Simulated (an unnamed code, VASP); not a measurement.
# LaGdSe3 in VASP and in the unnamed code

```xyz
5
Lattice="5.6129 0.0000 0.0000 0.0000 5.6129 0.0000 0.0000 0.0000 5.6129" Properties=species:S:1:pos:R:3 pbc="T T T"
La    2.8064    2.8064    2.8064
Gd    0.0000    0.0000    0.0000
Se    0.0000    2.8064    2.8064
Se    2.8064    0.0000    2.8064
Se    2.8064    2.8064    0.0000
```

Change from the starting cell: species swapped into the CdCo3N type (Pm-3m, No. 221).

Alike in both runs: functional PBE; k mesh 4 × 4 × 4; occupations gaussian, width 0.1 eV; collinear spin.

The unnamed code relaxed the structure, and its values are those at the end. VASP's run is a single point on that final structure, the one shown.

|  | VASP | unnamed code |
| --- | --- | --- |
| version | VASP 6.6.1 | unnamed code |
| potentials or method | VASP PAW PBE potentials, release 64 (La, Gd, Se) | scalar-relativistic, plane waves, PAW |
| plane-wave cutoff (eV) | 520 | 420 |
| valence electrons in the cell | 47 | 77 |

```csv
,VASP,unnamed code,unnamed code less VASP
gap on the k mesh at the Fermi level (eV),none,none,-
pressure (GPa),0.3,0.4,+0.06
net moment per atom (μB),1.32,1.31,-0.008
size of the moment on the site where the two differ most (μB),6.45,6.63,+0.179
```

Site moments also hang on the region over which each program counts them. A gap of «none» marks a metal or a gap that the smearing closes. With one functional, cell and mesh, what is left measures potentials, basis and numerics. VASP's potentials hold 47 valence electrons a cell and the unnamed code's 77, so a difference there can come from the potentials and not from the codes.

Spin-orbit coupling is off throughout.

How long it took:

|  | VASP | unnamed code |
| --- | --- | --- |
| wall time | not given | 133 s |
| run on | 1 core | 1 thread |
| processor | Intel Xeon 8259CL | Arm Neoverse V1 |
| launch command | `mpirun -np 1 vasp_std > vasp.out` | `dft run input.yaml --threads 1 --pin off --max-ram 2048MiB --backend cpu --events-out ev --progress --plain --runs-dir out` |

Each run was timed once on a shared host, so it is rough. The unnamed code's time covers its whole relaxation, of 6 steps. The unnamed code was a development build. These times show the scale of the cost.
